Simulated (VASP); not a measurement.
# NaF (Fm-3m) in VASP: vibrations by perturbation theory with PBEsol

Aim: the vibrations by perturbation theory of NaF with PBEsol.

Program: VASP 6.6.1. These are calculated values, not measurements. Logs are shortened: lines on timing, memory, paths and dates and some standing lists are left out, and cuts for length are marked.

**1. The cell of the first run**

Symmetry: Fm-3m, No. 225, cubic system. Conventional cell: a = 4.583 Å, b = 4.583 Å, c = 4.583 Å, α = 90.00°, β = 90.00°, γ = 90.00°. Na (site symmetry m-3m) has 6 F at 2.29 Å within 3.0 Å. Within 3.0 Å of F (site symmetry m-3m) lie 6 Na at 2.29 Å.

**2. Vibrations by perturbation theory, PBEsol (12.04 Å³/atom)**

Input file INCAR:

```
  PREC = Accurate
  ENCUT = 600
  EDIFF = 1E-8
  ISMEAR = 0
  SIGMA = 0.01
  LREAL = False
  LASPH = True
  NELM = 120
  ALGO = Normal
  ISIF = 2
  LWAVE = False
  LCHARG = False
  GGA = PS
  IBRION = 8
  NSW = 1
  GGA_COMPAT = False
```

Input file KPOINTS:

```
Automatic mesh
0
Gamma
  8 8 8
```

Input file POSCAR:

```
NaF
1.0
    0.0000000000      2.2917154248      2.2917154248
    2.2917154248      0.0000000000      2.2917154248
    2.2917154248      2.2917154248      0.0000000000
Na F
1 1
Direct
    0.0000000000      0.0000000000      0.0000000000
    0.5000000000      0.5000000000      0.5000000000
```

Potentials or basis: VASP PAW PBE potentials, release 64 (Na_pv, F).

Command:

```console
cat potpaw_PBE.64/Na_pv/POTCAR potpaw_PBE.64/F/POTCAR > POTCAR
mpirun -np 1 vasp_std > vasp.out
```

OUTCAR:

```text
PREC = Accurate
   ENCUT = 600
   EDIFF = 1E-8
   ISMEAR = 0
   LREAL = False
   LASPH = True
   NELM = 120
   ISIF = 2
   GGA = PS
   IBRION = 8
   NSW = 1

 ion  position               nearest neighbor table
   1  0.000  0.000  0.000-   2 2.29   2 2.29   2 2.29   2 2.29   2 2.29   2 2.29
   2  0.500  0.500  0.500-   1 2.29   1 2.29   1 2.29   1 2.29   1 2.29   1 2.29

  LATTYP: Found a face centered cubic cell.
 ALAT       =     4.5834308496

  Lattice vectors:

 A1 = (   0.0000000000,   2.2917154248,   2.2917154248)
 A2 = (   2.2917154248,   0.0000000000,   2.2917154248)
 A3 = (   2.2917154248,   2.2917154248,   0.0000000000)

Analysis of symmetry for initial positions (statically):
=====================================================================
 Subroutine PRICEL returns:
 Original cell was already a primitive cell.

 Routine SETGRP: Setting up the symmetry group for a
 face centered cubic supercell.

 Subroutine GETGRP returns: Found 48 space group operations
 (whereof 48 operations were pure point group operations)
 out of a pool of 48 trial point group operations.

The static configuration has the point symmetry O_h .

Analysis of symmetry for dynamics (positions and initial velocities):
=====================================================================
 Subroutine PRICEL returns:
 Original cell was already a primitive cell.

 Routine SETGRP: Setting up the symmetry group for a
 face centered cubic supercell.

 Subroutine GETGRP returns: Found 48 space group operations
 (whereof 48 operations were pure point group operations)
 out of a pool of 48 trial point group operations.

The dynamic configuration has the point symmetry O_h .

 Subroutine INISYM returns: Found 48 space group operations
 (whereof 48 operations are pure point group operations),
 and found     1 'primitive' translations

----------------------------------------------------------------------------------------

                                     Primitive cell

  volume of cell :      24.0720

  direct lattice vectors                    reciprocal lattice vectors
     0.000000000  2.291715425  2.291715425    -0.218177176  0.218177176  0.218177176
     2.291715425  0.000000000  2.291715425     0.218177176 -0.218177176  0.218177176
     2.291715425  2.291715425  0.000000000     0.218177176  0.218177176 -0.218177176

  length of vectors
     3.240975035  3.240975035  3.240975035     0.377893954  0.377893954  0.377893954

  position of ions in fractional coordinates (direct lattice)
     0.000000000  0.000000000  0.000000000
     0.500000000  0.500000000  0.500000000

  ion indices of the primitive-cell ions
   primitive index   ion index
                 1           1
                 2           2

----------------------------------------------------------------------------------------

 KPOINTS: Automatic mesh

Automatic generation of k-mesh.
 Grid dimensions read from file:
 generate k-points for:    8    8    8

 Generating k-lattice:

  Cartesian coordinates                     Fractional coordinates (reciprocal lattice)
    -0.027272147  0.027272147  0.027272147     0.125000000  0.000000000  0.000000000
     0.027272147 -0.027272147  0.027272147     0.000000000  0.125000000  0.000000000
     0.027272147  0.027272147 -0.027272147     0.000000000  0.000000000  0.125000000

  Length of vectors
     0.047236744  0.047236744  0.047236744

  Shift w.r.t. Gamma in fractional coordinates (k-lattice)
     0.000000000  0.000000000  0.000000000

 Subroutine IBZKPT returns following result:
 ===========================================

 Found     29 irreducible k-points:

 Following reciprocal coordinates:
            Coordinates               Weight
  0.000000  0.000000  0.000000      1.000000
  0.125000  0.000000  0.000000      8.000000
  0.250000  0.000000  0.000000      8.000000
  0.375000  0.000000  0.000000      8.000000
  0.500000  0.000000  0.000000      4.000000
  0.125000  0.125000  0.000000      6.000000
[... 16 lines left out ...]
  0.500000  0.250000  0.125000     48.000000
 -0.375000  0.250000  0.125000     24.000000
 [... further k-points ...]
   k-points           NKPTS =     29   k-points in BZ     NKDIM =     29   number of bands    NBANDS=     11
   number of dos      NEDOS =    301   number of ions     NIONS =      2
   total plane-waves  NPLWV =  21952
   dimension x,y,z NGX =    28 NGY =   28 NGZ =   28
   dimension x,y,z NGXF=    56 NGYF=   56 NGZF=   56
   ions per type =               1   1
   NGX,Y,Z   is equivalent  to a cutoff of  14.36, 14.36, 14.36 a.u.
   NGXF,Y,Z  is equivalent  to a cutoff of  28.73, 28.73, 28.73 a.u.
 SYSTEM =  unknown system
   PREC   = accura    normal or accurate (medium, high low for compatibility)
   ISTART =      0    job   : 0-new  1-cont  2-samecut
   ICHARG =      2    charge: 1-file 2-atom 10-const
   ISPIN  =      1    spin polarized calculation?
   LNONCOLLINEAR =      F non collinear calculations
   LSORBIT =      F    spin-orbit coupling
   LASPH  =      T    aspherical Exc in radial PAW
   ENCUT  =  600.0 eV  44.10 Ry    6.64 a.u.   6.47  6.47  6.47*2*pi/ulx,y,z
   NELM   =    120;   NELMIN=  2; NELMDL= -5     # of ELM steps
   EDIFF  = 0.1E-07   stopping-criterion for ELM
   LREAL  =      F    real-space projection
   EDIFFG = 0.1E-06   stopping-criterion for IOM
   NSW    =      1    number of steps for IOM
   IBRION =      8    ionic relax: 0-MD 1-quasi-New 2-CG
   NFREE  =      0    steps in history (QN), initial steepest desc. (CG)
   ISIF   =      2    stress and relaxation
   ISYM   =      2    0-nonsym 1-usesym 2-fastsym
   POTIM  = 0.5000    time-step for ionic-motion
   TEBEG  =    0.0;   TEEND  =   0.0 temperature during run
   PSTRESS=    0.0 pullay stress
   NELECT =      14.0000    total number of electrons
   NUPDOWN=      -1.0000    fix difference up-down
   EMIN   =  10.00;   EMAX   =-10.00  energy-range for DOS
   EFERMI =   0.00;   METHOD = LEGACY
   ISMEAR =     0;   SIGMA  =   0.01  broadening in eV -4-tet -1-fermi 0-gaus
   EFERMI_NEDOS =   21; number of points for ismear=-14 and -15
   IALGO  =     38    algorithm
   IMIX   =      4    mixing-type and parameters
     AMIX     =   0.40;   BMIX     =  1.00
     AMIX_MAG =   1.60;   BMIX_MAG =  1.00
  volume/ion in A,a.u.               =      12.04        81.22
  Fermi-wavevector in a.u.,A,eV,Ry     =   1.366512  2.582333 25.406913  1.867355
  Thomas-Fermi vector in A             =   2.492646
   LORBIT       =      0    0 simple, 1 ext, 2 COOP (PROOUT), +10 PAW based schemes
   GGA     = PS    functional components
   LHFCALC =     F    Hartree Fock is set to
   AEXX    =    0.0000 exact exchange contribution
   IVDW    =     0    specifies the selected vdW correction
   LEPSILON=     F    determine dielectric tensor
   LRPA    =     F    only Hartree local field effects (RPA)
 non-spin polarized calculation
 Gauss-broadening in eV      SIGMA  =   0.01
  energy-cutoff  :      600.00
  volume of cell :       24.07
 maximum number of plane-waves:       821
 NGX is ok and might be reduce to    28

--------------------------------------- Ionic step        1  -------------------------------------------

 number of electron      14.0000001 magnetization

 Free energy of the ion-electron system (eV)
  ---------------------------------------------------
  ext. energy  EPLUGINS =         0.00000000
  ---------------------------------------------------
  free energy    TOTEN  =        -8.76594377 eV

  energy without entropy =       -8.76594377  energy(sigma->0) =       -8.76594377

 E-fermi :  -1.8900     XC(G=0):  -9.4994

 val. band max:       -2.0345519388   @ k =   0.0000   0.0000   0.0000
 cond. band min:       4.3021236548   @ k =   0.0000   0.0000   0.0000
 fundamental gap:      6.3366755936
 Fermi energy:        -1.8900207452

 k-point     1 :       0.0000    0.0000    0.0000
  band No.  band energies     occupation
      1     -21.1498      2.00000
      2     -20.7058      2.00000
      3     -20.7058      2.00000
      4     -20.7058      2.00000
      5      -2.0346      2.00000
      6      -2.0346      2.00000
      7      -2.0346      2.00000
      8       4.3021      0.00000
      9      17.0407      0.00000
     10      17.0407      0.00000
     11      17.0407      0.00000
[... 309 lines left out ...]
 k-point    24 :      -0.3750    0.2500    0.1250
  band No.  band energies     occupation
      1     -21.5607      2.00000
      2     -20.7686      2.00000
      3     -20.7414      2.00000
      4     -20.1105      2.00000
      5      -3.4271      2.00000
      6      -2.6505      2.00000
      7      -2.3956      2.00000
      8       9.7931      0.00000
      9      10.7943      0.00000
     10      15.3258      0.00000
     11      17.1987      0.00000

 [... further k-points ...]

------------------------ aborting loop because EDIFF is reached ----------------------------------------

  FORCE on cell =-STRESS in cart. coord.  units (eV):
  Direction    XX          YY          ZZ          XY          YZ          ZX
  --------------------------------------------------------------------------------------
  -------------------------------------------------------------------------------------
  Total        0.2203750      0.2203750      0.2203750      0.0000000      0.0000000     -0.0000000
  in kB       14.6676634     14.6676634     14.6676634      0.0000000      0.0000000     -0.0000000
  external PRESSURE =      14.6676634 kB  Pullay stress =       0.0000000 kB

 VOLUME and BASIS-vectors are now :
 -----------------------------------------------------------------------------
  energy-cutoff  :      600.00
  volume of cell :       24.07
      direct lattice vectors                 reciprocal lattice vectors
     0.000000000  2.291715425  2.291715425    -0.218177176  0.218177176  0.218177176
     2.291715425  0.000000000  2.291715425     0.218177176 -0.218177176  0.218177176
     2.291715425  2.291715425  0.000000000     0.218177176  0.218177176 -0.218177176

 POSITION                                       TOTAL-FORCE (eV/Angst)
 -----------------------------------------------------------------------------------
      0.00000      0.00000      0.00000         0.000000      0.000000     -0.000000
      2.29172      2.29172      2.29172        -0.000000     -0.000000      0.000000
 -----------------------------------------------------------------------------------
    total drift:                                0.000000      0.000000      0.000000

  FREE ENERGIE OF THE ION-ELECTRON SYSTEM (eV)
  ---------------------------------------------------
  free  energy   TOTEN  =        -8.7659437690 eV

  energy  without entropy=       -8.7659437690  energy(sigma->0) =       -8.76594377

[... ionic steps 2 to 3 ...]

--------------------------------------- Ionic step        4  -------------------------------------------

------------------------ aborting loop because EDIFF is reached ----------------------------------------

[... ionic steps 5 to 6 ...]

--------------------------------------- Ionic step        7  -------------------------------------------

 Free energy of the ion-electron system (eV)
  ---------------------------------------------------
  ---------------------------------------------------
  free energy    TOTEN  =        -0.52714667 eV

  energy without entropy =       -0.52714667

------------------------ aborting loop because EDIFF is reached ----------------------------------------

 INTERNAL STRAIN TENSOR  FOR ION    2  DIRECTION 1   (eV/Angst):
 -----------------------------------------------------------------------------
     0.07387  0.00000  0.00000
    -0.00000 -0.01294  0.00000
     0.00000  0.00000 -0.01294

 INTERNAL STRAIN TENSOR FOR ION    2 for displacements in x,y,z  (eV/Angst):
          X           Y           Z          XY          YZ          ZX
  --------------------------------------------------------------------------------
  x     0.00000     0.00000     0.00000     0.00000     0.00000     0.00000
  y     0.00000     0.00000     0.00000     0.00000     0.00000     0.00000
  z     0.00000     0.00000     0.00000     0.00000     0.00000     0.00000

 SECOND DERIVATIVES (NOT SYMMETRIZED)
 ------------------------------------
               1X          1Y          1Z          2X          2Y          2Z
  1X    -2.615193    0.000000    0.000000    2.615193    0.000000    0.000000
  1Y     0.000000   -2.615193    0.000000    0.000000    2.615193    0.000000
  1Z     0.000000    0.000000   -2.615193    0.000000    0.000000    2.615193
  2X     2.662544    0.000000    0.000000   -2.662544    0.000000    0.000000
  2Y     0.000000    2.662544    0.000000    0.000000   -2.662544    0.000000
  2Z     0.000000    0.000000    2.662544    0.000000    0.000000   -2.662544

 Eigenvectors and eigenvalues of the dynamical matrix
 ----------------------------------------------------

   1 f  =    7.877497 THz    49.495770 2PiTHz  262.765000 cm-1    32.578693 meV
             X         Y         Z           dx          dy          dz
      0.000000  0.000000  0.000000     0.000000    0.669345    0.000000
      2.291715  2.291715  2.291715     0.000000   -0.742951    0.000000
[... 21 lines left out ...]
   6 f/i=    0.035147 THz     0.220833 2PiTHz    1.172365 cm-1     0.145355 meV
             X         Y         Z           dx          dy          dz
      0.000000  0.000000  0.000000     0.000000    0.000000    0.742951
      2.291715  2.291715  2.291715     0.000000    0.000000    0.669345

--------------------------------------------------------------------------------------------------------

 ELASTIC MODULI CONTR FROM IONIC RELAXATION (kBar)
 Direction    XX          YY          ZZ          XY          YZ          ZX
 --------------------------------------------------------------------------------
 XX           0.0000      0.0000      0.0000      0.0000      0.0000      0.0000
 YY           0.0000      0.0000      0.0000      0.0000      0.0000      0.0000
 ZZ           0.0000      0.0000      0.0000      0.0000      0.0000      0.0000
 XY           0.0000      0.0000      0.0000      0.0000      0.0000      0.0000
 YZ           0.0000      0.0000      0.0000      0.0000      0.0000      0.0000
 ZX           0.0000      0.0000      0.0000      0.0000      0.0000      0.0000
 --------------------------------------------------------------------------------
```

Wall time 1.9 min (1 thread of Intel Xeon 8481C, shared host); peak memory 0.19 GiB.

Results:

| Quantity | Value |
| --- | --- |
| Highest phonon frequency at Γ, LO-TO splitting left out | 263 cm⁻¹ |

Phonon frequencies in cm⁻¹ (negative: imaginary):
```
              q point           frequencies
(0.000, 0.000, 0.000)  -1 -1 -1 263 263 263
```

Caveat: the cell stands under pressure or tension, which shifts response properties; the PAW data sets were made with another functional, which shifts forces and pressure a little.
